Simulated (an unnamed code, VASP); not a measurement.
**Li2Se in VASP and in the unnamed code**

```xyz
6
Lattice="5.1116 0.0000 0.0000 0.0000 3.9263 0.0000 0.0000 0.0000 7.2700" Properties=species:S:1:pos:R:3 pbc="T T T"
Li    3.8337    1.9631    4.3833
Li    1.2779    1.9631    2.8868
Li    3.8337    0.0000    6.7487
Li    1.2779    0.0000    0.5214
Se    1.2779    1.9631    5.6804
Se    3.8337    1.9631    1.5896
```

Alike in both runs: task single point; functional PBEsol; k mesh 8 × 10 × 6; occupations gaussian, width 0.01 eV; no spin polarisation.

|  | VASP | unnamed code |
| --- | --- | --- |
| version | VASP 6.6.1 | unnamed code |
| potentials or method | VASP PAW PBE potentials, release 64 (Li_sv, Se), cutoff 750 eV | scalar-relativistic, plane waves, PAW |
| valence electrons in the cell | 24 | 44 |

The unnamed code gave:

| Quantity | Value |
| --- | --- |
| gap on the k mesh at the Fermi level (eV) | 0.18 |
| least direct gap on the mesh (eV) | 0.18 |
| pressure (GPa) | -5.6 |
| traceless stress, the component that is largest in VASP (GPa) | 4.23 |
| rms of the force components (eV/Å) | 0.180 |

Question: Which values does VASP return?

Answer: gap on the k mesh at the Fermi level (eV): 0.18; least direct gap on the mesh (eV): 0.18; pressure (GPa): -5.7; traceless stress, the component that is largest in VASP (GPa): 4.22; rms of the force components (eV/Å): 0.179.

VASP's potentials were made for PBE, not for PBEsol. Atom by atom the forces differ by 0.001 eV/Å (rms over components). The functional is the same, so the differences come from potentials, cutoffs and numerics. VASP's potentials hold 24 valence electrons a cell and the unnamed code's 44, so a difference there can come from the potentials and not from the codes.
